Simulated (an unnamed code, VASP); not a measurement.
# Two plane-wave programs on Cu25W

```xyz
26
Lattice="0.0000 5.4446 5.4446 5.4446 0.0000 5.4446 5.4446 5.4446 0.0000" Properties=species:S:1:pos:R:3 pbc="T T T"
W     1.7464    1.7464    0.0000
Cu    3.6357    3.6357    0.0000
Cu    1.8022   -0.0160    1.8434
Cu    3.6346    1.8182    1.8072
Cu    5.4490    3.6565    1.7932
Cu    3.6565    0.0044    3.6513
Cu    5.4286    1.8022    3.6012
Cu    7.2628    3.6346    3.6374
Cu   -0.0160    1.8022    1.8434
Cu    1.8182    3.6346    1.8072
Cu    3.6565    5.4490    1.7932
Cu    1.8273    1.8273    3.6542
Cu    3.6320    3.6320    3.6152
Cu    5.4400    5.4400    3.6321
Cu    3.6693    1.7911    5.4446
Cu    5.4270    3.6325    5.4446
Cu    7.2670    5.4565    5.4446
Cu    0.0044    3.6565    3.6513
Cu    1.8022    5.4286    3.6012
Cu    3.6346    7.2628    3.6374
Cu    1.7911    3.6693    5.4446
Cu    3.6325    5.4270    5.4446
Cu    5.4565    7.2670    5.4446
Cu    3.6320    3.6320    7.2740
Cu    5.4400    5.4400    7.2571
Cu    7.2719    7.2719    7.2350
```

Alike in both runs: functional PBE; k mesh 4 × 4 × 4; occupations methfessel-paxton of order 1, width 0.1 eV; no spin polarisation.

The unnamed code relaxed the structure, and its values are those at the end. VASP's run is a single point on that final structure, the one shown.

|  | VASP | unnamed code |
| --- | --- | --- |
| version | VASP 6.6.1 | unnamed code |
| potentials or method | VASP PAW PBE potentials, release 64 (W_sv, Cu) | scalar-relativistic, plane waves, PAW |
| plane-wave cutoff (eV) | 520 | 420 |
| valence electrons in the cell | 289 | 489 |

```tsv
	VASP	unnamed code	unnamed code less VASP
gap on the k mesh at the Fermi level (eV)	none	none	-
rms of the force components (eV/Å)	0.006	0.004	-0.0028
```

A gap of «none» marks a metal or a gap that the smearing closes. The functional is the same, so the differences come from potentials, cutoffs and numerics. VASP's potentials hold 289 valence electrons a cell and the unnamed code's 489, so a difference there can come from the potentials and not from the codes.

Spin-orbit coupling is off throughout.

Time and hardware:

- unnamed code: 119 s of wall time on 8 threads of an Intel Xeon Platinum 8488C (Sapphire Rapids), started by `dft run input.yaml --threads 8 --pin off --max-ram 16384MiB --backend cpu --events-out ev --progress --plain --runs-dir out`.

Each time is that of a single run on a host shared with other jobs, which can slow it. The unnamed code's time covers its whole relaxation, of 4 steps. The unnamed code was a development build. These times show the scale of the cost.
